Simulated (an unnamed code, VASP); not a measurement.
**One calculation of WS2, two programs**

```xyz
6
Lattice="3.1800 0.0000 0.0000 -1.5900 2.7540 0.0000 0.0000 0.0000 12.5000" Properties=species:S:1:pos:R:3 pbc="T T T"
W     1.5900    0.9180    9.3750
W     0.0000    1.8360    3.1250
S     1.5900    0.9180    4.6875
S     0.0000    1.8360   10.9375
S     1.5900    0.9180    1.5625
S     0.0000    1.8360    7.8125
```

Alike in both runs: task relaxation of cell and atoms; functional LDA; k mesh 10 × 10 × 3; occupations fermi-dirac, width 0.05 eV; no spin polarisation.

|  | VASP | unnamed code |
| --- | --- | --- |
| version | VASP 6.6.1 | unnamed code |
| potentials or method | VASP PAW LDA potentials, release 64 (W_sv, S) | unnamed-code PAW |
| plane-wave cutoff (eV) | 600 | 420 |
| valence electrons in the cell | 52 | 52 |

```csv
,VASP,unnamed code,unnamed code less VASP
"gap on the k mesh at the Fermi level, each at its own relaxed structure (eV)",0.91,0.90,-0.008
relaxed volume (Å³/atom),17.19,17.16,-0.029
relaxed length of the cell vector where the two differ most in proportion (Å),3.130,3.127,-0.0030
```

LDA's correlation is that of Perdew and Zunger in VASP and of Perdew and Wang (1992) in the unnamed code.

Neither program's run includes spin-orbit coupling. Noted on the unnamed code's run: odd divisions of the mesh miss points on the zone boundary, where band edges often lie, so the gap on the mesh can be too wide; the plane-wave basis is chosen anew once the cell has moved, so the energies of steps on either side of that aren't comparable.

Time and hardware:

- unnamed code: 46 s of wall time on 2 threads of an Intel Xeon at 2.5 GHz (Skylake/Cascade Lake), started by `dft run input.yaml --threads 2 --pin off --max-ram 5632MiB --backend cpu --events-out ev --progress --plain --runs-dir out`.

Each time is that of a single run on a shared host, so it is rough. The unnamed code's time covers its whole relaxation, of 7 steps. The unnamed code was a development build. These times show the scale of the cost.
